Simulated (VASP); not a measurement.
A run of VASP 6.6.1 is set up as follows.

INCAR

```
SYSTEM = MgO
PREC = Accurate
ENCUT = 600
EDIFF = 1E-6
ISMEAR = 0
SIGMA = 0.01
LREAL = .False.
LASPH = .True.
NELM = 120
ALGO = Normal
ISIF = 2
LWAVE = .False.
LCHARG = .True.
GGA = PS
LELF = .True.
LVHAR = .True.
NBANDS = 11
GGA_COMPAT = .False.
```

Contents of KPOINTS:

```
regular mesh
0
Gamma
  10 10 10
  0 0 0
```

File POSCAR:

```
MgO
1.0
    0.0000000000      2.1176758263      2.1176758263
    2.1176758263      0.0000000000      2.1176758263
    2.1176758263      2.1176758263      0.0000000000
Mg O
1 1
Direct
    0.0000000000      0.0000000000      0.0000000000
    0.5000000000      0.5000000000      0.5000000000
```

Potentials or basis: VASP PAW PBE potentials, release 64 (Mg, O).

Command:

```sh
$ cat potpaw_PBE.64/Mg/POTCAR potpaw_PBE.64/O/POTCAR > POTCAR
$ mpirun -np 1 vasp_std > vasp.out
```

Task: What does it give for the pressure?

Result: -3.0 GPa.

Task: What does it give for the band gap on the k mesh?

Result: 4.48 eV.

Caveat: the cell stands under tension; the PAW data sets were made with another functional, which shifts forces and pressure a little.

Run time: the PBEsol single point behind this (2 atoms in its input) took 19 s on one MPI rank of Intel Xeon 8481C. The host was shared, so the time is rough.
